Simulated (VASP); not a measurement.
Crystal: BaMnF2.

```
CELL_PARAMETERS angstrom
2.85540 0.00000 0.00000
-1.42770 2.47285 0.00000
0.00000 0.00000 6.19842
ATOMIC_POSITIONS crystal
Ba 0.00000 0.00000 0.72083
Mn 0.66667 0.33333 0.16173
F 0.00000 0.00000 0.33525
F 0.33333 0.66667 0.00000
```

- Program: VASP 6.6.1
- Task: relaxation of cell and atoms
- Functional: PBE
- Potentials or basis: VASP PAW PBE potentials, release 64 (Ba_sv, Mn_pv, F)
- Cutoff: 600 eV
- k mesh: 6 × 6 × 4
- Occupations: gaussian, width 0.1 eV
- Spin: collinear spin, ferromagnetic start
- Starting moments: [0.0, 4.0, 0.0, 0.0] μB

At the start: pressure 103.4 GPa; volume 10.94 Å³/atom.

**Question.** How do energy, volume and symmetry change on relaxing?

**Answer.** Over 34 steps the energy falls by 1835.9 meV/atom and the volume is 19.09 Å³/atom (+74.5 %); space group P3m1 (No. 156, to 0.1 Å) before and after; moment 3.72 μB per cell.

The path:
| step | energy change (eV) | largest force (eV/Å) | pressure (GPa) | volume (Å³) |
| --- | --- | --- | --- | --- |
| 1 | 0.0000 | 3.0332 | 103.43 | 43.77 |
| 2 | -4.6506 | 0.3029 | -18.98 | 105.37 |
| 3 | -6.5297 | 0.6354 | 1.56 | 74.20 |
| 4 | -6.5417 | 0.5987 | -0.13 | 76.10 |
| 5 | -6.5409 | 0.5859 | -0.80 | 76.87 |
| 6 | -6.6828 | 0.7816 | -1.01 | 76.77 |
| 7 | -6.7883 | 1.0901 | -1.34 | 76.44 |
| 8 | -6.6719 | 2.1313 | -1.14 | 75.07 |
| 9 | -6.7954 | 1.3071 | -1.36 | 76.18 |
| 10 | -6.9214 | 1.0870 | -0.75 | 74.34 |
| 11 | -7.0736 | 0.6950 | 3.30 | 68.85 |
| 12 | -7.1282 | 0.4590 | -1.22 | 71.72 |
| 13 | -7.1312 | 0.5093 | -0.40 | 71.19 |
| 14 | -7.1636 | 0.4255 | 0.12 | 70.91 |
| 15 | -7.2160 | 0.3924 | 1.62 | 70.14 |
| 16 | -7.1392 | 0.6410 | 5.47 | 68.53 |
| 17 | -7.2253 | 0.4173 | 2.35 | 69.81 |
| 18 | -7.2437 | 0.4150 | 1.28 | 70.67 |
| 19 | -7.2577 | 0.4272 | -0.57 | 72.29 |
| 20 | -7.2667 | 0.3828 | -0.46 | 72.28 |
| 21 | -7.2877 | 0.2474 | -0.03 | 72.27 |
| 22 | -7.3025 | 0.1647 | 1.25 | 72.24 |
| 23 | -7.3109 | 0.1976 | 0.33 | 73.50 |
| 24 | -7.3143 | 0.2279 | -0.96 | 75.29 |
| 25 | -7.3146 | 0.2226 | -0.57 | 74.77 |
| 26 | -7.3216 | 0.2126 | -0.53 | 75.18 |
| 27 | -7.3288 | 0.1893 | -0.53 | 75.96 |
| 28 | -7.3351 | 0.1613 | 0.76 | 75.15 |
| 29 | -7.3351 | 0.1600 | 0.84 | 75.10 |
| 30 | -7.3400 | 0.1074 | 0.51 | 75.43 |
| 31 | -7.3421 | 0.1062 | 0.11 | 75.83 |
| 32 | -7.3428 | 0.0860 | -0.02 | 75.98 |
| 33 | -7.3433 | 0.0314 | -0.39 | 76.43 |
| 34 | -7.3436 | 0.0319 | -0.27 | 76.37 |

Final structure:
```
CELL_PARAMETERS angstrom
3.68790 0.00000 0.00000
-1.84395 3.19381 0.00000
0.00000 0.00000 6.48392
ATOMIC_POSITIONS crystal
Ba 0.00000 0.00000 0.72002
Mn 0.66667 0.33333 0.29162
F 0.00000 0.00000 0.25557
F 0.33333 0.66667 0.95060
```

Caveat: the k points lie up to 0.33 Å⁻¹ apart in the final cell; the volume moved by over 15 % at a fixed basis, so the end points are rough; a cell with one magnetic atom can't hold antiferromagnetic order, which such compounds often take.

The PBE cell relaxation behind this (4 atoms in its input) took 16 min on one MPI rank of Intel Xeon 6975P-C (Granite Rapids). Command: `mpirun -np 1 vasp_std > vasp.out`. The host was shared, so the time is rough.
